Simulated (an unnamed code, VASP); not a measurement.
## Two plane-wave programs on C

File INCAR:

```
SYSTEM = C
PREC = Accurate ; ENCUT = 520
EDIFF = 1E-6 ; ISMEAR = 0
SIGMA = 0.05 ; LREAL = .False.
LASPH = .True. ; NELM = 80
ALGO = Normal ; ISIF = 2
LWAVE = .False. ; LCHARG = .False.
GGA = CA ; NBANDS = 36
```

KPOINTS

```
regular mesh
0
Gamma
  10 10 2
  0 0 0
```

The input POSCAR:

```
C
1.0
    1.7834000000     -1.7834000000      0.0000000000
    1.7834000000      0.0000000000     -1.7834000000
    7.8469600000      6.4202400000      7.1336000000
C
12
Direct
    0.5583200000      0.6666666667      0.2708666667
   -0.0416800000      0.0000000000      0.1042000000
    0.1583200000      0.3333333333      0.4375333333
    0.3583200000      0.6666666667      0.7708666667
    0.7583200000      1.0000000000      0.6042000000
   -0.0416800000      0.3333333333      0.9375333333
    0.5083200000      0.6666666667      0.3958666667
    0.9083200000      1.0000000000      0.2292000000
    0.1083200000      0.3333333333      0.5625333333
    0.3083200000      0.6666666667      0.8958666667
   -0.2916800000      0.0000000000      0.7292000000
    0.3083200000      0.3333333333      0.0625333333
```

Input for the unnamed code:

```yaml
crystal:
  lattice:
    - [1.7834, -1.7834, 0.0]
    - [1.7834, 0.0, -1.7834]
    - [7.84696, 6.42024, 7.1336]
  atoms:
    - { symbol: C, position: [0.55832, 0.6666666667, 0.2708666667] }
    - { symbol: C, position: [-0.04168, 0.0, 0.1042] }
    - { symbol: C, position: [0.15832, 0.3333333333, 0.4375333333] }
    - { symbol: C, position: [0.35832, 0.6666666667, 0.7708666667] }
    - { symbol: C, position: [0.75832, 1.0, 0.6042] }
    - { symbol: C, position: [-0.04168, 0.3333333333, 0.9375333333] }
    - { symbol: C, position: [0.50832, 0.6666666667, 0.3958666667] }
    - { symbol: C, position: [0.90832, 1.0, 0.2292] }
    - { symbol: C, position: [0.10832, 0.3333333333, 0.5625333333] }
    - { symbol: C, position: [0.30832, 0.6666666667, 0.8958666667] }
    - { symbol: C, position: [-0.29168, 0.0, 0.7292] }
    - { symbol: C, position: [0.30832, 0.3333333333, 0.0625333333] }
basis:
  ecutwfc: 420
kpoints:
  mp_grid: { grid: [10, 10, 2] }
hamiltonian:
  xc: lda
scf:
  occupations: { method: gaussian, width: 0.05 }
output:
  forces: true
  stress: true
  eigenvalues: true
```

Alike in both runs: task single point; functional LDA; k mesh 10 × 10 × 2; occupations gaussian, width 0.05 eV; no spin polarisation.

```csv
,VASP,unnamed code
version,VASP 6.6.1,unnamed code
potentials or method,"VASP PAW LDA potentials, release 64 (C)","scalar-relativistic, plane waves, PAW"
plane-wave cutoff (eV),520,420
valence electrons in the cell,48,48
```

```csv
,VASP,unnamed code,unnamed code less VASP
gap on the k mesh at the Fermi level (eV),none,none,-
pressure (GPa),-9.5,-11.0,-1.44
"traceless stress, the component that is largest in VASP (GPa)",-20.70,-20.73,-0.033
rms of the force components (eV/Å),1.084,1.090,+0.0064
```

LDA's correlation is that of Perdew and Zunger in VASP and of Perdew and Wang (1992) in the unnamed code. Atom by atom the forces differ by 0.008 eV/Å (rms over components). A gap of «none» marks a metal or a gap that the smearing closes.

Cost of the runs:

|  | unnamed code | VASP |
| --- | --- | --- |
| wall time | 4.3 s | not given |
| run on | 2 threads | 1 core |
| processor | Intel Xeon 6975P-C (Granite Rapids) | AMD EPYC 7R13 |
| launch command | `dft run input.yaml --threads 2 --pin off --max-ram 5120MiB --backend cpu --events-out ev --progress --plain --runs-dir out` | `mpirun -np 1 vasp_std > vasp.out` |

Each run was timed once on a host shared with other jobs, which can slow it. A time includes anything else that the run computed. The unnamed code was a development build.
